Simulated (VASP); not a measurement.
Here is a VASP 6.6.1 calculation.

File INCAR:

```
SYSTEM = Sb
  PREC = Accurate
  ENCUT = 520
  EDIFF = 1E-7
  ISMEAR = -1
  SIGMA = 0.05
  LREAL = .FALSE.
  LASPH = .TRUE.
  NELM = 80
  ALGO = Normal
  ISIF = 2
  LWAVE = .FALSE.
  LCHARG = .TRUE.
  LDIPOL = .TRUE.
  IDIPOL = 3
  DIPOL = 0.5 0.5 0.500
  GGA = PE
  LELF = .TRUE.
  LVHAR = .TRUE.
  LVACPOTAV = .TRUE.
  NBANDS = 24
```

Contents of KPOINTS:

```
Automatic mesh
0
G
  10 10 1
  0 0 0
```

File POSCAR:

```
Sb
1.0
    3.3880510205      0.0000000000      0.0000000000
    0.0000000000      3.3880510205      0.0000000000
    0.0000000000      0.0000000000     27.9786000000
Sb
6
Direct
    0.2500000000      0.2500000000      0.2899181489
    0.7500000000      0.7500000000      0.3662126793
    0.2500000000      0.2500000000      0.4549915799
    0.7500000000      0.7500000000      0.5450083506
    0.2500000000      0.2500000000      0.6337873497
    0.7500000000      0.7500000000      0.7100818916
```

Potentials or basis: VASP PAW PBE potentials, release 64 (Sb).

Run with:

```console
$ cat potpaw_PBE.64/Sb/POTCAR > POTCAR
$ mpirun -np 1 vasp_std > vasp.out
```

Predict the band gap on the k mesh.

zero (bands 15 and 16 overlap by 3.11 eV).

Estimate the largest force.

0.009 eV/Å.

Forces on the atoms (eV/Å):
```
Sb   0.000  0.000  0.009
Sb   0.000  0.000  0.003
Sb   0.000  0.000 -0.005
Sb   0.000  0.000  0.005
Sb   0.000  0.000 -0.003
Sb   0.000  0.000 -0.009
```

Caveat: spin-orbit coupling is left out, which moves the levels of the heavy elements.

Timing: the PBE single point behind this (6 atoms in its input) took 2 min of wall time on one MPI rank of Intel Xeon 6975P-C (Granite Rapids). The host was shared with other jobs, which can slow a run.
